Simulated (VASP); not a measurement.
Ag, 2 atoms in the cell. Symmetry: C2/m, No. 12, monoclinic system. The conventional cell has a = 5.092 Å, b = 2.940 Å, c = 4.763 Å, α = 90.00°, β = 90.00°, γ = 90.00°. Ag (site symmetry m) has 9 Ag at 2.22 to 2.94 Å within 3.0 Å.  This cell differs from its parent crystal: shortest bond scaled by 0.76.

| Quantity | Value |
| --- | --- |
| Program | VASP 6.6.1 |
| Task | electric field gradients |
| Functional | r2SCAN |
| Potentials or basis | VASP PAW PBE potentials, release 64 (Ag_sv_GW) |
| Cutoff | 510 eV |
| k mesh | 12 × 12 × 6 |
| Occupations | fermi-dirac, width 0.05 eV |
| Spin | no spin polarisation |
| Dipole correction | no |
| Further INCAR settings | ALGO = Normal; EDIFF = 1e-08; NBANDS = 26 |

Potentials or basis: VASP PAW PBE potentials, release 64 (Ag_sv_GW).

Command:

```sh
$ cat potpaw_PBE.64/Ag_sv_GW/POTCAR > POTCAR
$ cp INCAR.step1 INCAR
$ mpirun -np 1 vasp_std > vasp.out
$ cp INCAR.step2 INCAR
$ mpirun -np 1 vasp_std > vasp.out
```

Hardware: 1 thread of Intel(R) Xeon(R) 6975P-C (Granite Rapids), on a shared host.

Problem. Estimate the wall time of this run.

Solution. Wall time 12 min on 1 thread of Intel(R) Xeon(R) 6975P-C (Granite Rapids), with other jobs on the host, peak memory 0.33 GiB. Counts: k points 242.
